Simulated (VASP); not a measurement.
# CrSiC (P1) in VASP: notebook

Aim: see how the results for CrSiC move with the level of theory and the settings. Levels: revPBE, PBE. Tasks: single point.

Everything below comes from runs of VASP 6.6.1. Logs are shortened: lines on timing, memory, paths and dates and some standing lists are left out, and cuts for length are marked.

### Step 1. The cell of the first run

The typed cell holds 3 atoms: a = 3.447 Å, b = 3.400 Å, c = 3.134 Å, α = 90.80°, β = 91.12°, γ = 122.73°.

### Step 2. Single point, revPBE, collinear spin, ferromagnetic start

INCAR reads:

```
SYSTEM = CrSiC
PREC     = Accurate       ! precision mode
ENCUT    = 520            ! plane-wave cutoff, eV
EDIFF    = 1E-6           ! SCF threshold, eV
ISMEAR   = -1             ! smearing method
SIGMA    = 0.1            ! smearing width, eV
LREAL    = .False.        ! projectors in reciprocal space
LASPH    = .True.         ! aspherical terms in the spheres
NELM     = 200            ! most SCF steps
ALGO     = Normal         ! electronic algorithm
ISIF     = 2              ! what is computed and relaxed
LWAVE    = .False.        ! write WAVECAR
LCHARG   = .False.        ! write CHGCAR
ISPIN    = 2              ! spin polarisation
MAGMOM   = 2.1 0 0        ! initial moments
LORBIT   = 11             ! projections on sites
LMAXMIX  = 4              ! l up to which the mixer works
GGA      = RE             ! functional
NBANDS   = 21             ! bands
ISYM     = 0            
GGA_COMPAT= .False.
```

KPOINTS reads:

```
Automatic mesh
0
Gamma
  6 6 6
  0 0 0
```

POSCAR reads:

```
CrSiC
1.0
    3.4462990000     -0.0679520000     -0.0328670000
   -1.7819980000      2.8952650000     -0.0238230000
   -0.0320590000     -0.0453410000      3.1331820000
Cr C Si
1 1 1
Direct
    0.0016220000      0.9934790000      0.9676560000
    0.6391750000      0.2989120000      0.5253690000
    0.2247110000      0.6080640000      0.5267620000
```

Potentials or basis: VASP PAW PBE potentials, release 64 (Cr_pv, C, Si).

On the command line:

```
cat potpaw_PBE.64/Cr_pv/POTCAR potpaw_PBE.64/C/POTCAR potpaw_PBE.64/Si/POTCAR > POTCAR
mpirun -np 1 vasp_std > vasp.out
```

OUTCAR:

```text
SYSTEM = CrSiC
   PREC = Accurate
   ENCUT = 520
   EDIFF = 1E-6
   ISMEAR = -1
   LREAL = .False.
   LASPH = .True.
   NELM = 200
   ISIF = 2
   ISPIN = 2
   LORBIT = 11
   GGA = RE
   ISYM = 0

 ion  position               nearest neighbor table
   1  0.002  0.993  0.968-   3 2.29   3 2.30   2 2.35   2 2.39   2 2.44   3 2.48   2 2.51   3 2.55
                             3 2.61   3 2.90
   2  0.639  0.299  0.525-   3 1.70   3 1.98   3 2.18   1 2.35   1 2.39   1 2.44   1 2.51
   3  0.225  0.608  0.527-   2 1.70   2 1.98   2 2.18   1 2.29   1 2.30   1 2.48   1 2.55   1 2.61
                             1 2.90

IMPORTANT INFORMATION: All symmetrisations will be switched off!
NOSYMM: (Re-)initialisation of all symmetry stuff for point group C_1.

----------------------------------------------------------------------------------------

                                     Primitive cell

  volume of cell :      30.8739

  direct lattice vectors                    reciprocal lattice vectors
     3.446299000 -0.067952000 -0.032867000     0.293786221  0.180867874  0.005623428
    -1.781998000  2.895265000 -0.023823000     0.006944265  0.349707858  0.005131757
    -0.032059000 -0.045341000  3.133182000     0.003134610  0.004556286  0.319262360

  length of vectors
     3.447125543  3.399800557  3.133674047     0.345043699  0.349814441  0.319310257

  position of ions in fractional coordinates (direct lattice)
     0.001622000  0.993479000  0.967656000
     0.639175000  0.298912000  0.525369000
     0.224711000  0.608064000  0.526762000

  ion indices of the primitive-cell ions
   primitive index   ion index
                 1           1
                 2           2
                 3           3

----------------------------------------------------------------------------------------

 KPOINTS: Automatic mesh

Automatic generation of k-mesh.
 Grid dimensions read from file:
 generate k-points for:    6    6    6

 Generating k-lattice:

  Cartesian coordinates                     Fractional coordinates (reciprocal lattice)
     0.048964370  0.030144646  0.000937238     0.166666667 -0.000000000  0.000000000
     0.001157378  0.058284643  0.000855293    -0.000000000  0.166666667 -0.000000000
     0.000522435  0.000759381  0.053210393     0.000000000 -0.000000000  0.166666667

  Length of vectors
     0.057507283  0.058302407  0.053218376

  Shift w.r.t. Gamma in fractional coordinates (k-lattice)
     0.000000000  0.000000000  0.000000000

 Subroutine IBZKPT returns following result:
 ===========================================

 Found    112 irreducible k-points:

 Following reciprocal coordinates:
            Coordinates               Weight
  0.000000  0.000000  0.000000      1.000000
  0.166667  0.000000 -0.000000      2.000000
  0.333333 -0.000000  0.000000      2.000000
  0.500000 -0.000000  0.000000      1.000000
 -0.000000  0.166667  0.000000      2.000000
  0.166667  0.166667  0.000000      2.000000
[... 16 lines left out ...]
  0.333333 -0.000000  0.166667      2.000000
  0.500000 -0.000000  0.166667      2.000000
 [... further k-points ...]
   k-points           NKPTS =    112   k-points in BZ     NKDIM =    112   number of bands    NBANDS=     21
   number of dos      NEDOS =    301   number of ions     NIONS =      3
   total plane-waves  NPLWV =  18816
   dimension x,y,z NGX =    28 NGY =   28 NGZ =   24
   dimension x,y,z NGXF=    56 NGYF=   56 NGZF=   48
   ions per type =               1   1   1
   NGX,Y,Z   is equivalent  to a cutoff of  13.50, 13.69, 12.73 a.u.
   NGXF,Y,Z  is equivalent  to a cutoff of  27.01, 27.38, 25.46 a.u.
 SYSTEM =  CrSiC
   PREC   = accura    normal or accurate (medium, high low for compatibility)
   ISTART =      0    job   : 0-new  1-cont  2-samecut
   ICHARG =      2    charge: 1-file 2-atom 10-const
   ISPIN  =      2    spin polarized calculation?
   LNONCOLLINEAR =      F non collinear calculations
   LSORBIT =      F    spin-orbit coupling
   LASPH  =      T    aspherical Exc in radial PAW
   ENCUT  =  520.0 eV  38.22 Ry    6.18 a.u.   6.41  6.32  5.83*2*pi/ulx,y,z
   NELM   =    200;   NELMIN=  2; NELMDL= -5     # of ELM steps
   EDIFF  = 0.1E-05   stopping-criterion for ELM
   LREAL  =      F    real-space projection
   EDIFFG = 0.1E-04   stopping-criterion for IOM
   NSW    =      0    number of steps for IOM
   IBRION =     -1    ionic relax: 0-MD 1-quasi-New 2-CG
   NFREE  =      0    steps in history (QN), initial steepest desc. (CG)
   ISIF   =      2    stress and relaxation
   ISYM   =      0    0-nonsym 1-usesym 2-fastsym
   POTIM  = 0.5000    time-step for ionic-motion
   TEBEG  =    0.0;   TEEND  =   0.0 temperature during run
   PSTRESS=    0.0 pullay stress
   NELECT =      20.0000    total number of electrons
   NUPDOWN=      -1.0000    fix difference up-down
   EMIN   =  10.00;   EMAX   =-10.00  energy-range for DOS
   EFERMI =   0.00;   METHOD = LEGACY
   ISMEAR =    -1;   SIGMA  =   0.10  broadening in eV -4-tet -1-fermi 0-gaus
   EFERMI_NEDOS =   21; number of points for ismear=-14 and -15
   IALGO  =     38    algorithm
   IMIX   =      4    mixing-type and parameters
     AMIX     =   0.40;   BMIX     =  1.00
     AMIX_MAG =   1.60;   BMIX_MAG =  1.00
  volume/ion in A,a.u.               =      10.29        69.45
  Fermi-wavevector in a.u.,A,eV,Ry     =   1.416515  2.676826 27.300297  2.006515
  Thomas-Fermi vector in A             =   2.537842
   LORBIT       =     11    0 simple, 1 ext, 2 COOP (PROOUT), +10 PAW based schemes
   GGA     = RE    functional components
   LHFCALC =     F    Hartree Fock is set to
   AEXX    =    0.0000 exact exchange contribution
   IVDW    =     0    specifies the selected vdW correction
   LEPSILON=     F    determine dielectric tensor
   LRPA    =     F    only Hartree local field effects (RPA)
 spin polarized calculation
  energy-cutoff  :      520.00
  volume of cell :       30.87
 maximum number of plane-waves:       848
 NGX is ok and might be reduce to    28
   NGX = 13   NGY = 13   NGZ = 11

 number of electron      20.0000000 magnetization       2.4523284

 Free energy of the ion-electron system (eV)
  ---------------------------------------------------
  ext. energy  EPLUGINS =         0.00000000
  ---------------------------------------------------
  free energy    TOTEN  =       -19.86323889 eV

  energy without entropy =      -19.80004526  energy(sigma->0) =      -19.83164207

 E-fermi :  11.2983     XC(G=0): -12.4491

 val. band max:       11.2975230604   @ k =   0.3333   0.1667   0.1667
 cond. band min:      11.2993726718   @ k =  -0.1667   0.0000   0.3333
 fundamental gap:      0.0018496115
 Fermi energy:        11.2983228138

 spin component 1

 k-point     1 :       0.0000    0.0000    0.0000
  band No.  band energies     occupation
      1     -32.8166      1.00000
      2     -32.7534      1.00000
      3     -32.7119      1.00000
      4      -5.0191      1.00000
      5       5.3255      1.00000
      6       6.3869      1.00000
[... 13 lines left out ...]
     20      24.4232      0.00000
     21      26.0125      0.00000

 k-point     2 :       0.1667    0.0000   -0.0000
  band No.  band energies     occupation
      1     -32.8262      1.00000
      2     -32.7520      1.00000
      3     -32.7170      1.00000
      4      -4.6023      1.00000
      5       3.7782      1.00000
      6       6.2063      1.00000
[... 13 lines left out ...]
     20      25.3720      0.00000
     21      26.0280      0.00000
[... 487 lines left out ...]
      5       1.4626      1.00000
      6       5.7452      1.00000
[... 13 lines left out ...]
     20      22.9351      0.00000
     21      25.0355      0.00000

 k-point    24 :       0.5000   -0.0000    0.1667
  band No.  band energies     occupation
      1     -32.8541      1.00000
      2     -32.7654      1.00000
      3     -32.7288      1.00000
      4      -2.0893      1.00000
      5      -0.0806      1.00000
      6       5.4927      1.00000
[... 13 lines left out ...]
     20      23.4631      0.00000
     21      23.8550      0.00000

 [... further k-points ...]

 spin component 2

 k-point     1 :       0.0000    0.0000    0.0000
  band No.  band energies     occupation
      1     -30.3483      1.00000
      2     -30.3363      1.00000
      3     -30.3309      1.00000
      4      -4.9225      1.00000
      5       5.6418      1.00000
      6       6.9151      1.00000
[... 13 lines left out ...]
     20      24.4655      0.00000
     21      26.2027      0.00000

 k-point     2 :       0.1667    0.0000   -0.0000
  band No.  band energies     occupation
      1     -30.3593      1.00000
      2     -30.3394      1.00000
      3     -30.3320      1.00000
      4      -4.5071      1.00000
      5       3.9863      1.00000
      6       6.5735      1.00000
[... 13 lines left out ...]
     20      25.5622      0.00000
     21      26.2454      0.00000
[... 487 lines left out ...]
      5       1.6024      1.00000
      6       5.9797      1.00000
[... 13 lines left out ...]
     20      23.4292      0.00000
     21      25.3938      0.00000

 k-point    24 :       0.5000   -0.0000    0.1667
  band No.  band energies     occupation
      1     -30.3970      1.00000
      2     -30.3477      1.00000
      3     -30.3462      1.00000
      4      -2.0123      1.00000
      5       0.0479      1.00000
      6       5.6968      1.00000
[... 13 lines left out ...]
     20      23.7794      0.00000
     21      24.2604      0.00000

 [... further k-points ...]

------------------------ aborting loop because EDIFF is reached ----------------------------------------

  FORCE on cell =-STRESS in cart. coord.  units (eV):
  Direction    XX          YY          ZZ          XY          YZ          ZX
  --------------------------------------------------------------------------------------
  -------------------------------------------------------------------------------------
  Total        5.1478245      2.1711338      3.8272586      0.5777829     -0.2837835     -0.7964937
  in kB      267.1428222    112.6694977    198.6129619     29.9836468    -14.7267523    -41.3334931
  external PRESSURE =     192.8084273 kB  Pullay stress =       0.0000000 kB

 VOLUME and BASIS-vectors are now :
 -----------------------------------------------------------------------------
  energy-cutoff  :      520.00
  volume of cell :       30.87
      direct lattice vectors                 reciprocal lattice vectors
     3.446299000 -0.067952000 -0.032867000     0.293786221  0.180867874  0.005623428
    -1.781998000  2.895265000 -0.023823000     0.006944265  0.349707858  0.005131757
    -0.032059000 -0.045341000  3.133182000     0.003134610  0.004556286  0.319262360

 POSITION                                       TOTAL-FORCE (eV/Angst)
 -----------------------------------------------------------------------------------
     -1.79581      2.83240      3.00812         0.059668      0.165933      1.289849
      1.65328      0.79818      1.61795        -4.520188     -2.603758      0.213788
     -0.32604      1.72135      1.62857         4.460520      2.437824     -1.503637
 -----------------------------------------------------------------------------------
    total drift:                                0.000045     -0.000268     -0.000233

  FREE ENERGIE OF THE ION-ELECTRON SYSTEM (eV)
  ---------------------------------------------------
  free  energy   TOTEN  =       -19.8632388901 eV

  energy  without entropy=      -19.8000452552  energy(sigma->0) =      -19.83164207

 total charge

# of ion       s       p       d       tot
------------------------------------------
    1        0.253   6.244   4.433  10.930
    2        0.890   1.513   0.000   2.403
    3        0.731   1.027   0.000   1.758
--------------------------------------------------
tot          1.873   8.784   4.433  15.090

 magnetization (x)

# of ion       s       p       d       tot
------------------------------------------
    1        0.020   0.017   2.367   2.405
    2        0.014  -0.009   0.000   0.005
    3       -0.018  -0.027   0.000  -0.045
--------------------------------------------------
tot          0.016  -0.019   2.367   2.364
```

Run time: 2.6 min. Hardware: 1 thread of Intel Xeon 8259CL, shared host; peak memory 0.25 GiB.

What came out:

```
Free energy                                           : -19.8632 eV
Pressure                                              : 19.3 GPa
Largest force                                         : 5.301 eV/Å
Net moment                                            : 2.45 μB per cell
Site moments                                          : Cr +2.40; C +0.01; Si -0.04 μB
Valence electrons inside the program's atomic spheres : Cr 10.93; C 2.40; Si 1.76
```

Forces on the atoms (eV/Å):
```
Cr   0.060  0.166  1.290
C   -4.520 -2.604  0.214
Si   4.461  2.438 -1.504
```

Caveat: the k points lie up to 0.36 Å⁻¹ apart; the PAW data sets were made with another functional, which shifts forces and pressure a little.

(Continued in part 2 of 2.)
